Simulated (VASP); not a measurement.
# Be3ZnSe4 (R-3m) in VASP: relaxation of cell and atoms with PBE

Aim: the relaxation of cell and atoms of Be3ZnSe4 with PBE.

Program: VASP 6.6.1. These are calculated values, not measurements. Logs are shortened: lines on timing, memory, paths and dates and some standing lists are left out, and cuts for length are marked.

### 1 The cell of the first run

Symmetry: R-3m, No. 166, trigonal system. The conventional cell has a = 6.732 Å, b = 6.732 Å, c = 13.119 Å, α = 90.00°, β = 90.00°, γ = 120.00°. Be (site symmetry 2/m) has 6 Se at 2.93 Å and 4 Be at 3.37 Å and 2 Zn at 3.37 Å within 3.9 Å. Zn (site symmetry -3m) has 6 Se at 2.93 Å and 6 Be at 3.37 Å within 3.9 Å. Within 3.9 Å of Se (site symmetry 2/m) lie 4 Be at 2.93 Å and 2 Zn at 2.93 Å and 6 Se at 3.37 Å. Within 3.9 Å of Se (site symmetry -3m) lie 6 Be at 2.93 Å and 6 Se at 3.37 Å.

The cell was generated, and may not be a known phase.

### 2 Relaxation of cell and atoms, PBE

Input file INCAR:

```
  ALGO = Normal
  EDIFF = 1E-7
  EDIFFG = -0.08
  ENCUT = 600
  GGA = PE
  GGA_COMPAT = F
  IBRION = 2
  ISIF = 3
  ISMEAR = 0
  LASPH = T
  LCHARG = F
  LREAL = F
  LWAVE = F
  NELM = 120
  NELMIN = 4
  NSW = 36
  PREC = Accurate
  SIGMA = 0.15
```

Input file KPOINTS:

```
k-points
0
Gamma
  2 2 2
```

Input file POSCAR:

```
Be3ZnSe4
1.0
    3.3659754900      1.9433468500      4.3728858200
   -3.3659754900      1.9433468500      4.3728858200
    0.0000000000     -3.8866937100      4.3728858200
Be Zn Se
3 1 4
Direct
    0.5000000000      0.5000000000      0.0000000000
    0.0000000000      0.5000000000      0.5000000000
    0.5000000000      0.0000000000      0.5000000000
    0.0000000000      0.0000000000      0.0000000000
    0.0000000000      0.0000000000      0.5000000000
    0.5000000000      0.0000000000      0.0000000000
    0.0000000000      0.5000000000      0.0000000000
    0.5000000000      0.5000000000      0.5000000000
```

Potentials or basis: VASP PAW PBE potentials, release 64 (Be, Zn, Se).

Started as:

```
> cat potpaw_PBE.64/Be/POTCAR potpaw_PBE.64/Zn/POTCAR potpaw_PBE.64/Se/POTCAR > POTCAR
> mpirun -np 1 vasp_std > vasp.out
```

OUTCAR:

```text
EDIFF = 1E-7
   EDIFFG = -0.08
   ENCUT = 600
   GGA = PE
   IBRION = 2
   ISIF = 3
   ISMEAR = 0
   LASPH = T
   LREAL = F
   NELM = 120
   NELMIN = 4
   NSW = 36
   PREC = Accurate

 ion  position               nearest neighbor table
   1  0.500  0.500  0.000-
   2  0.000  0.500  0.500-
   3  0.500  0.000  0.500-
   4  0.000  0.000  0.000-
   5  0.000  0.000  0.500-
   6  0.500  0.000  0.000-
   7  0.000  0.500  0.000-
   8  0.500  0.500  0.500-

  LATTYP: Found a trigonal (rhomboedric) cell.
 ALAT       =     5.8505143683
 COS(alpha) =     0.3379911525

  Lattice vectors:

 A1 = (   3.3659754900,   1.9433468500,   4.3728858200)
 A2 = (  -3.3659754900,   1.9433468500,   4.3728858200)
 A3 = (   0.0000000000,  -3.8866937100,   4.3728858200)

Analysis of symmetry for initial positions (statically):
=====================================================================
 Subroutine PRICEL returns:
 Original cell was already a primitive cell.

 Routine SETGRP: Setting up the symmetry group for a
 trigonal (rhombohedral) supercell.

 Subroutine GETGRP returns: Found 12 space group operations
 (whereof 12 operations were pure point group operations)
 out of a pool of 12 trial point group operations.

The static configuration has the point symmetry D_3d.

Analysis of symmetry for dynamics (positions and initial velocities):
=====================================================================
 Subroutine PRICEL returns:
 Original cell was already a primitive cell.

 Routine SETGRP: Setting up the symmetry group for a
 trigonal (rhombohedral) supercell.

 Subroutine GETGRP returns: Found 12 space group operations
 (whereof 12 operations were pure point group operations)
 out of a pool of 12 trial point group operations.

The dynamic configuration has the point symmetry D_3d.

 Subroutine INISYM returns: Found 12 space group operations
 (whereof 12 operations are pure point group operations),
 and found     1 'primitive' translations

----------------------------------------------------------------------------------------

                                     Primitive cell

  volume of cell :     171.6250

  direct lattice vectors                    reciprocal lattice vectors
     3.365975490  1.943346850  4.372885820     0.148545348  0.085762697  0.076227312
    -3.365975490  1.943346850  4.372885820    -0.148545348  0.085762697  0.076227312
     0.000000000 -3.886693710  4.372885820     0.000000000 -0.171525393  0.076227312

  length of vectors
[... 59 lines left out ...]
   dimension x,y,z NGXF=    96 NGYF=   96 NGZF=   96
   ions per type =               3   1   4
   NGX,Y,Z   is equivalent  to a cutoff of  13.64, 13.64, 13.64 a.u.
   NGXF,Y,Z  is equivalent  to a cutoff of  27.28, 27.28, 27.28 a.u.
 SYSTEM =  unknown system
   PREC   = accura    normal or accurate (medium, high low for compatibility)
   ISTART =      0    job   : 0-new  1-cont  2-samecut
   ICHARG =      2    charge: 1-file 2-atom 10-const
   ISPIN  =      1    spin polarized calculation?
   LNONCOLLINEAR =      F non collinear calculations
   LSORBIT =      F    spin-orbit coupling
   LASPH  =      T    aspherical Exc in radial PAW
   ENCUT  =  600.0 eV  44.10 Ry    6.64 a.u.  11.68 11.68 11.68*2*pi/ulx,y,z
   NELM   =    120;   NELMIN=  4; NELMDL= -5     # of ELM steps
   EDIFF  = 0.1E-06   stopping-criterion for ELM
   LREAL  =      F    real-space projection
   EDIFFG = -.8E-01   stopping-criterion for IOM
   NSW    =     36    number of steps for IOM
   IBRION =      2    ionic relax: 0-MD 1-quasi-New 2-CG
   NFREE  =      1    steps in history (QN), initial steepest desc. (CG)
   ISIF   =      3    stress and relaxation
   ISYM   =      2    0-nonsym 1-usesym 2-fastsym
   POTIM  = 0.5000    time-step for ionic-motion
   TEBEG  =    0.0;   TEEND  =   0.0 temperature during run
   PSTRESS=    0.0 pullay stress
   NELECT =      42.0000    total number of electrons
   NUPDOWN=      -1.0000    fix difference up-down
   EMIN   =  10.00;   EMAX   =-10.00  energy-range for DOS
   EFERMI =   0.00;   METHOD = LEGACY
   ISMEAR =     0;   SIGMA  =   0.15  broadening in eV -4-tet -1-fermi 0-gaus
   EFERMI_NEDOS =   21; number of points for ismear=-14 and -15
   IALGO  =     38    algorithm
   IMIX   =      4    mixing-type and parameters
     AMIX     =   0.40;   BMIX     =  1.00
     AMIX_MAG =   1.60;   BMIX_MAG =  1.00
  volume/ion in A,a.u.               =      21.45       144.77
  Fermi-wavevector in a.u.,A,eV,Ry     =   1.023995  1.935069 14.266595  1.048565
  Thomas-Fermi vector in A             =   2.157758
   LORBIT       =      0    0 simple, 1 ext, 2 COOP (PROOUT), +10 PAW based schemes
   GGA     = PE    functional components
   LHFCALC =     F    Hartree Fock is set to
   AEXX    =    0.0000 exact exchange contribution
   IVDW    =     0    specifies the selected vdW correction
   LEPSILON=     F    determine dielectric tensor
   LRPA    =     F    only Hartree local field effects (RPA)
 conjugate gradient relaxation of ions
 non-spin polarized calculation
 Gauss-broadening in eV      SIGMA  =   0.15
  energy-cutoff  :      600.00
  volume of cell :      171.63
 maximum number of plane-waves:      5760
 NGX is ok and might be reduce to    48

--------------------------------------- Ionic step        1  -------------------------------------------

 number of electron      42.0000014 magnetization

 Free energy of the ion-electron system (eV)
  ---------------------------------------------------
  ext. energy  EPLUGINS =         0.00000000
  ---------------------------------------------------
  free energy    TOTEN  =       -20.30884449 eV

  energy without entropy =      -20.18034047  energy(sigma->0) =      -20.24459248

 E-fermi :   3.1608     XC(G=0):  -9.2461

 val. band max:        2.9990562782   @ k =   0.5000   0.0000   0.0000
 cond. band min:       3.1966196810   @ k =   0.5000   0.0000   0.0000
 fundamental gap:      0.1975634028
 Fermi energy:         3.1608319312
[... 356 lines left out ...]
  FREE ENERGIE OF THE ION-ELECTRON SYSTEM (eV)
  ---------------------------------------------------
  free  energy   TOTEN  =       -18.3430864580 eV

  energy  without entropy=      -18.3366057797  energy(sigma->0) =      -18.33984612

[... ionic steps 4 to 7 ...]

--------------------------------------- Ionic step        8  -------------------------------------------

 number of electron      42.0000012 magnetization

------------------------ aborting loop because EDIFF is reached ----------------------------------------
[... 202 lines left out ...]
--------------------------------------- Ionic step       10  -------------------------------------------

 number of electron      41.9999995 magnetization

 Free energy of the ion-electron system (eV)
  ---------------------------------------------------
  ext. energy  EPLUGINS =         0.00000000
  ---------------------------------------------------
  free energy    TOTEN  =       -27.54793771 eV

  energy without entropy =      -27.49538732  energy(sigma->0) =      -27.52166252

 E-fermi :   4.3431     XC(G=0): -10.1539

 val. band max:        4.1969195901   @ k =   0.5000   0.5000   0.0000
 cond. band min:       4.3646088945   @ k =   0.0000   0.0000   0.0000
 fundamental gap:      0.1676893044
 Fermi energy:         4.3431481390
[... 149 lines left out ...]
  FREE ENERGIE OF THE ION-ELECTRON SYSTEM (eV)
  ---------------------------------------------------
  free  energy   TOTEN  =       -27.5479377102 eV

  energy  without entropy=      -27.4953873219  energy(sigma->0) =      -27.52166252

 reached required accuracy - stopping structural energy minimisation
```

CONTCAR:

```text
Be3ZnSe4
   1.00000000000000
     3.6164928615326404    2.0879831224914112    2.9339295610832794
    -3.6164928615326404    2.0879831224914112    2.9339295610832794
     0.0000000000000000   -4.1759662519423282    2.9339295595086612
  Be              Zn              Se
     3     1     4
Direct
     0.5000000000000000    0.5000000000000000    0.0000000000000000
     0.0000000000000000    0.5000000000000000    0.5000000000000000
     0.5000000000000000    0.0000000000000000    0.5000000000000000
     0.0000000000000000    0.0000000000000000    0.0000000000000000
     0.0000000000000000    0.0000000000000000    0.5000000000000000
     0.5000000000000000    0.0000000000000000    0.0000000000000000
     0.0000000000000000    0.5000000000000000    0.0000000000000000
     0.5000000000000000    0.5000000000000000    0.5000000000000000

  0.00000000E+00  0.00000000E+00  0.00000000E+00
  0.00000000E+00  0.00000000E+00  0.00000000E+00
  0.00000000E+00  0.00000000E+00  0.00000000E+00
  0.00000000E+00  0.00000000E+00  0.00000000E+00
  0.00000000E+00  0.00000000E+00  0.00000000E+00
  0.00000000E+00  0.00000000E+00  0.00000000E+00
  0.00000000E+00  0.00000000E+00  0.00000000E+00
  0.00000000E+00  0.00000000E+00  0.00000000E+00
```

Wall time 5.2 min (1 thread of Intel Xeon 8481C, shared host); peak memory 0.36 GiB.

Results:

* Free energy: -27.5479 eV
* Relaxed volume: 16.62 Å³/atom
* Relaxed cell: a = 5.104 Å, b = 5.104 Å, c = 5.104 Å, α = 90.25°, β = 90.25°, γ = 90.25°
* Space group after relaxing (to 0.1 Å): Pm-3m (No. 221)
* Pressure after relaxing: -0.1 GPa
* Band gap on the k mesh: zero (bands 21 and 22 overlap by 0.32 eV)

Final structure:
```
CELL_PARAMETERS angstrom
3.61649 2.08798 2.93393
-3.61649 2.08798 2.93393
0.00000 -4.17597 2.93393
ATOMIC_POSITIONS crystal
Be 0.50000 0.50000 0.00000
Be 0.00000 0.50000 0.50000
Be 0.50000 0.00000 0.50000
Zn 0.00000 0.00000 0.00000
Se 0.00000 0.00000 0.50000
Se 0.50000 0.00000 0.00000
Se 0.00000 0.50000 0.00000
Se 0.50000 0.50000 0.50000
```

Caveat: the k points lie up to 0.62 Å⁻¹ apart in the final cell; the volume moved by over 15 % at a fixed basis, so the end points are rough; semilocal functionals underestimate gaps, and a narrow one can read as zero.

The gap in the log of VASP goes by the Fermi energy; the results here count the filled bands.